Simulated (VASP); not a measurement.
**ZnSi10N16 (a cell with a defect): single point with PBEsol**

The system is ZnSi10N16 (a cell with a defect).

```xyz
27
Lattice="7.6634 0.0000 0.0000 -3.8317 6.6367 0.0000 0.0000 0.0000 5.8523" Properties=species:S:1:pos:R:3 pbc="T T T"
Si   -1.4296    5.5282    2.2121
Si    4.0791    3.9388    0.7457
Si   -0.2025    2.7231    2.1668
Si    1.5762    5.0090    2.1942
Si    5.2441    1.1578    0.7383
Si   -1.4003    5.5079    5.0760
Si    4.0393    3.8848    3.6807
Si   -0.1846    2.6634    5.0327
Si    1.5908    5.0825    5.1077
Si    5.1339    1.1784    3.6477
Zn    2.2141    1.5617    0.7782
N    -0.0481    4.4460    2.1438
N     4.0060    2.2670    0.8314
N     4.8000    4.5046    2.2135
N    -1.3828    6.2921    0.7160
N     2.4626    4.6601    0.7121
N     1.4048    2.3266    2.2933
N    -0.9985    2.1789    0.6788
N     5.2963    0.1535    2.1850
N     0.0089    4.3965    5.0794
N     3.9079    2.2525    3.7677
N     4.8244    4.4923    5.1313
N    -1.3644    6.3372    3.6477
N     2.4713    4.7067    3.6666
N     1.2683    1.8623    5.0263
N    -1.0587    2.1819    3.5856
N     5.2888    0.1839    5.1220
```

```
Program                : VASP 6.6.1
Task                   : single point
Functional             : PBEsol
Potentials or basis    : VASP PAW PBE potentials, release 64 (Si, Zn, N)
Cutoff                 : 520 eV
k mesh                 : 1 × 1 × 1, shifted
Occupations            : fermi-dirac, width 0.01 eV
Spin                   : no spin polarisation
Dipole correction      : no
Charge                 : -4
Further INCAR settings : ALGO = Normal; EDIFF = 1e-06; NBANDS = 85; NELECT = 136.0
```

* Largest force: 0.336 eV/Å

Forces in eV/Å, atoms in the order of the input:
```
Si   0.059 -0.073  0.151
Si  -0.057  0.043 -0.033
Si  -0.074  0.052 -0.046
Si   0.017 -0.169 -0.002
Si   0.181  0.029 -0.038
Si   0.029 -0.022 -0.083
Si  -0.040  0.151 -0.102
Si  -0.005  0.063  0.016
Si  -0.015 -0.143  0.031
Si   0.193 -0.117 -0.097
Zn   0.064  0.000 -0.020
N   -0.098 -0.023  0.111
N   -0.133  0.008 -0.211
N    0.055  0.018  0.004
N    0.020 -0.010 -0.003
N    0.028  0.026  0.038
N    0.191  0.014 -0.235
N   -0.093 -0.082  0.281
N   -0.057  0.126  0.017
N   -0.086 -0.018  0.114
N   -0.027  0.046 -0.220
N    0.041 -0.023 -0.017
N    0.058 -0.068 -0.002
N    0.016 -0.030  0.028
N   -0.024  0.124  0.049
N   -0.189 -0.070  0.268
N   -0.053  0.147  0.001
```

Levels at points of the mesh, in eV from the Fermi level:
```
           k point  band 65  band 66  band 67  band 68  band 69  band 70  band 71  band 72
(0.25, 0.25, 0.25)    -0.61    -0.44    -0.30    -0.18     0.22     4.23     4.47     4.65
```

Run time: 9.2 min on 1 thread of Intel(R) Xeon(R) Platinum 8259CL CPU @ 2.50GHz (Skylake/Cascade Lake), on a shared host, peak memory 0.45 GiB.

Caveat: the cell carries a net charge on a neutralising background, which shifts energy and pressure; the cell is charged against a uniform background, so pressure and absolute levels hang on convention; the PAW data sets were made with another functional, which shifts forces and pressure a little.
